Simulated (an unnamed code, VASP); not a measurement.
Two plane-wave programs on SiC

File POSCAR:

```
SiC
1.0
    1.5375975033     -2.6631969973      0.0000000000
    0.0000000000      0.0000000000     -5.0481668562
    9.6868642708      4.5274348955      0.0000000000
Si C
8 8
Direct
    0.2500000000      0.9953971175      0.8333333333
   -0.0250000000      0.9953971175      0.0833333333
    0.4000000000      0.9953971175      0.3333333333
   -0.1750000000      0.9953971175      0.5833333333
    0.7250000000      0.4953971175      0.9166666667
    0.4500000000      0.4953971175      0.1666666667
    0.8750000000      0.4953971175      0.4166666667
    0.3000000000      0.4953971175      0.6666666667
    0.2500000000      0.6196028825      0.8333333333
   -0.0250000000      0.6196028825      0.0833333333
    0.4000000000      0.6196028825      0.3333333333
   -0.1750000000      0.6196028825      0.5833333333
    0.7250000000      0.1196028825      0.9166666667
    0.4500000000      0.1196028825      0.1666666667
    0.8750000000      0.1196028825      0.4166666667
    0.3000000000      0.1196028825      0.6666666667
```

The input INCAR.step1:

```
SYSTEM = SiC
PREC = Accurate ; ENCUT = 520
ISMEAR = 0 ; SIGMA = 0.05
LREAL = Auto ; LASPH = .True.
NELM = 80 ; NBANDS = 46
GGA = PE ; ALGO = Normal
EDIFF = 1E-4 ; LWAVE = .True.
LCHARG = .False.
```

INCAR.step2

```
SYSTEM = SiC
PREC = Accurate ; ENCUT = 520
EDIFF = 1E-6 ; ISMEAR = 0
SIGMA = 0.05 ; LREAL = Auto
LASPH = .True. ; NELM = 80
ALGO = Normal ; ISIF = 2
LWAVE = .False. ; LCHARG = .False.
METAGGA = R2SCAN ; LMIXTAU = .True.
NBANDS = 46 ; ISTART = 1
```

KPOINTS

```
regular mesh
0
Gamma
  7 5 2
  0 0 0
```

Input for the unnamed code:

```yaml
crystal:
  lattice:
    - [1.5375975033, -2.6631969973, 0.0]
    - [0.0, 0.0, -5.0481668562]
    - [9.6868642708, 4.5274348955, 0.0]
  atoms:
    - { symbol: Si, position: [0.25, 0.9953971175, 0.8333333333] }
    - { symbol: Si, position: [-0.025, 0.9953971175, 0.0833333333] }
    - { symbol: Si, position: [0.4, 0.9953971175, 0.3333333333] }
    - { symbol: Si, position: [-0.175, 0.9953971175, 0.5833333333] }
    - { symbol: Si, position: [0.725, 0.4953971175, 0.9166666667] }
    - { symbol: Si, position: [0.45, 0.4953971175, 0.1666666667] }
    - { symbol: Si, position: [0.875, 0.4953971175, 0.4166666667] }
    - { symbol: Si, position: [0.3, 0.4953971175, 0.6666666667] }
    - { symbol: C, position: [0.25, 0.6196028825, 0.8333333333] }
    - { symbol: C, position: [-0.025, 0.6196028825, 0.0833333333] }
    - { symbol: C, position: [0.4, 0.6196028825, 0.3333333333] }
    - { symbol: C, position: [-0.175, 0.6196028825, 0.5833333333] }
    - { symbol: C, position: [0.725, 0.1196028825, 0.9166666667] }
    - { symbol: C, position: [0.45, 0.1196028825, 0.1666666667] }
    - { symbol: C, position: [0.875, 0.1196028825, 0.4166666667] }
    - { symbol: C, position: [0.3, 0.1196028825, 0.6666666667] }
basis:
  ecutwfc: 500
kpoints:
  mp_grid: { grid: [7, 5, 2] }
hamiltonian:
  xc: r2scan
scf:
  occupations: { method: gaussian, width: 0.05 }
output:
  forces: true
  stress: true
  eigenvalues: true
```

Alike in both runs: task single point; functional r2SCAN; k mesh 7 × 5 × 2; occupations gaussian, width 0.05 eV; no spin polarisation.

|  | VASP | unnamed code |
| --- | --- | --- |
| version | VASP 6.6.1 | unnamed code |
| potentials or method | VASP PAW PBE potentials, release 64 (Si, C) | scalar-relativistic, plane waves, PAW |
| plane-wave cutoff (eV) | 520 | 500 |
| valence electrons in the cell | 64 | 64 |

VASP gave:

- gap on the k mesh at the Fermi level (eV): 1.32
- least direct gap on the mesh (eV): 2.16
- pressure (GPa): -1.2
- traceless stress, the component that is largest in VASP (GPa): 10.35
- rms of the force components (eV/Å): 0.578

Q: Estimate the unnamed code's values.

A: gap on the k mesh at the Fermi level (eV): 1.32; least direct gap on the mesh (eV): 2.16; pressure (GPa): -1.0; traceless stress, the component that is largest in VASP (GPa): 10.32; rms of the force components (eV/Å): 0.576.

VASP's potentials were made for PBE, not for r2SCAN. Atom by atom the forces differ by 0.004 eV/Å (rms over components). The functional is the same, so the differences come from potentials, cutoffs and numerics.

How long it took:

|  | unnamed code | VASP |
| --- | --- | --- |
| wall time | 17 s | not given |
| run on | 2 threads | 1 core |
| processor | Arm Neoverse V2 | Intel Xeon 8259CL |
| launch command | `dft run input.yaml --threads 2 --pin off --max-ram 5120MiB --backend cpu --events-out ev --progress --plain --runs-dir out` | `mpirun -np 1 vasp_std > vasp.out` |

Each time is that of a single run on a host shared with other jobs, which can slow it. A time includes anything else that the run computed. The unnamed code was a development build. These times show the scale of the cost.
